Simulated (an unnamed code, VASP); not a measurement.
## One calculation of GaN, two programs

```xyz
48
Lattice="-4.7700 2.7540 5.1660 4.7700 -2.7540 5.1660 4.7700 8.2619 -5.1660" Properties=species:S:1:pos:R:3 pbc="T T T"
Ga   -3.1800    1.8360    5.1660
Ga    1.5900   -0.9180    5.1660
Ga    0.0000    1.8360    0.0000
Ga    0.0000    1.8360    5.1660
Ga    3.1800    1.8360    5.1660
Ga    3.1800    1.8360    0.0000
Ga    1.5900    4.5899    5.1660
Ga    1.5900    4.5899    0.0000
Ga    4.7700    4.5899    0.0000
Ga    0.0000    7.3439    0.0000
Ga    3.1800    7.3439    0.0000
Ga    7.9500    4.5899    0.0000
Ga   -1.5900    0.9180    2.5830
Ga   -1.5900    0.9180    7.7490
Ga    1.5900    0.9180    7.7490
Ga    1.5900    0.9180    2.5830
Ga    4.7700    0.9180    2.5830
Ga    0.0000    3.6719    2.5830
Ga    3.1800    3.6719    2.5830
Ga   -1.5900    6.4259    2.5830
Ga    1.5900    6.4259    2.5830
Ga    6.3600    3.6720    2.5830
Ga    4.7700    6.4259   -2.5830
Ga    4.7700    6.4259    2.5830
N     1.5900   -0.9180    1.9373
N     1.5900   -0.9180    7.1033
N     0.0000    1.8360    1.9372
N     0.0000    1.8360    7.1032
N    -1.5900    4.5899    1.9373
N     3.1800    1.8360    1.9373
N     6.3600    1.8360    1.9373
N     1.5900    4.5899    1.9373
N     4.7700    4.5899    1.9372
N     0.0000    7.3439    1.9372
N     3.1800    7.3439    1.9373
N     3.1800    7.3439   -3.2287
N    -1.5900    0.9180    4.5202
N     3.1800   -1.8360    4.5202
N    -3.1800    3.6720    4.5202
N     1.5900    0.9180    4.5202
N     4.7700    0.9180    4.5203
N     0.0000    3.6719    4.5203
N     3.1800    3.6719    4.5202
N     3.1800    3.6719   -0.6458
N     1.5900    6.4259    4.5202
N     1.5900    6.4259   -0.6458
N     4.7700    6.4259   -0.6457
N     4.7700    6.4259    4.5203
```

Alike in both runs: task single point; functional PBE; k mesh 2 × 2 × 2; occupations gaussian, width 0.05 eV; no spin polarisation.

|  | VASP | unnamed code |
| --- | --- | --- |
| version | VASP 6.6.1 | unnamed code |
| potentials or method | VASP PAW PBE potentials, release 64 (Ga_d, N) | scalar-relativistic, plane waves, PAW |
| plane-wave cutoff (eV) | 520 | 420 |
| valence electrons in the cell | 432 | 432 |

```tsv
	VASP	unnamed code	unnamed code less VASP
gap on the k mesh at the Fermi level (eV)	1.97	1.96	-0.008
rms of the force components (eV/Å)	0.078	0.079	+0.0014
```

Atom by atom the forces differ by 0.002 eV/Å (rms over components). The unnamed code's warnings: structure snapped to symmetry.

The k mesh is coarse, so the values compare programs but aren't converged.

How long it took:

- unnamed code: 4.6 s of wall time on 8 threads of an Intel Xeon 6975P-C (Granite Rapids), started by `dft run input.yaml --threads 8 --pin off --max-ram 16384MiB --backend cpu --events-out ev --progress --plain --runs-dir out`.

Each time is that of a single run on a host shared with other jobs, which can slow it. A time includes anything else that the run computed. The unnamed code was a development build. These times show the scale of the cost.
